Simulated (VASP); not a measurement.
Write the native input for VASP 6.6.1 that does the following.

| Property | Result |
| --- | --- |
| Task | relaxation of the atoms |
| Functional | PBEsol |
| Potentials or basis | VASP PAW PBE potentials, release 64 (Al, Pt) |
| Cutoff | 520 eV |
| k mesh | 8 × 8 × 8 |
| Occupations | gaussian, width 0.1 eV |
| Spin | no spin polarisation |
| Dipole correction | no |
| Further INCAR settings | ALGO = Fast; EDIFF = 1e-06; IBRION = 2; EDIFFG = -0.01; NSW = 50 |

The structure of AlPt lies in POSCAR:

```
AlPt
1.0
    4.9639895127      0.0000000000      0.0000000000
    0.0000000000      4.9639895127      0.0000000000
    0.0000000000      0.0000000000      4.9639895127
Al Pt
4 4
Direct
    0.8438845313      0.8438845313      0.8438845313
    0.6561154687      0.1561154687      0.3438845313
    0.3438845313      0.6561154687      0.1561154687
    0.1561154687      0.3438845313      0.6561154687
    0.1540236541      0.1540236541      0.1540236541
    0.3459763459      0.8459763459      0.6540236541
    0.6540236541      0.3459763459      0.8459763459
    0.8459763459      0.6540236541      0.3459763459
```

These files were run (other wordings do the same):

INCAR

```
SYSTEM = AlPt
PREC     = Accurate       ! precision mode
ENCUT    = 520            ! plane-wave cutoff, eV
EDIFF    = 1E-6           ! SCF threshold, eV
ISMEAR   = 0              ! smearing method
SIGMA    = 0.1            ! smearing width, eV
LREAL    = .FALSE.        ! projectors in reciprocal space
LASPH    = .TRUE.         ! aspherical terms in the spheres
NELM     = 60             ! most SCF steps
ALGO     = Fast           ! electronic algorithm
ISIF     = 2              ! what is computed and relaxed
LWAVE    = .FALSE.        ! write WAVECAR
LCHARG   = .FALSE.        ! write CHGCAR
GGA      = PS             ! functional
IBRION   = 2              ! ionic algorithm
NSW      = 50             ! ionic steps
EDIFFG   = -0.01          ! ionic threshold
```

KPOINTS

```
Automatic mesh
0
G
  8 8 8
  0 0 0
```

Potentials or basis: VASP PAW PBE potentials, release 64 (Al, Pt).

Run with:

```bash
$ cat potpaw_PBE.64/Al/POTCAR potpaw_PBE.64/Pt/POTCAR > POTCAR
$ mpirun -np 1 vasp_std > vasp.out
```

Results of the run:

```json
{
 "Energy gained by relaxing": "0.0 meV/atom",
 "Ionic steps": "3",
 "Pressure after relaxing": "-10.4 GPa",
 "Band gap on the k mesh": "zero (bands 26 and 27 overlap by 1.16 eV)"
}
```

Caveat: the PAW data sets were made with another functional, which shifts forces and pressure a little; spin-orbit coupling is left out, which moves the levels of the heavy elements.

Run time: 2.5 min on 1 thread of Intel(R) Xeon(R) 6975P-C (Granite Rapids), with other jobs on the host, peak memory 0.33 GiB.
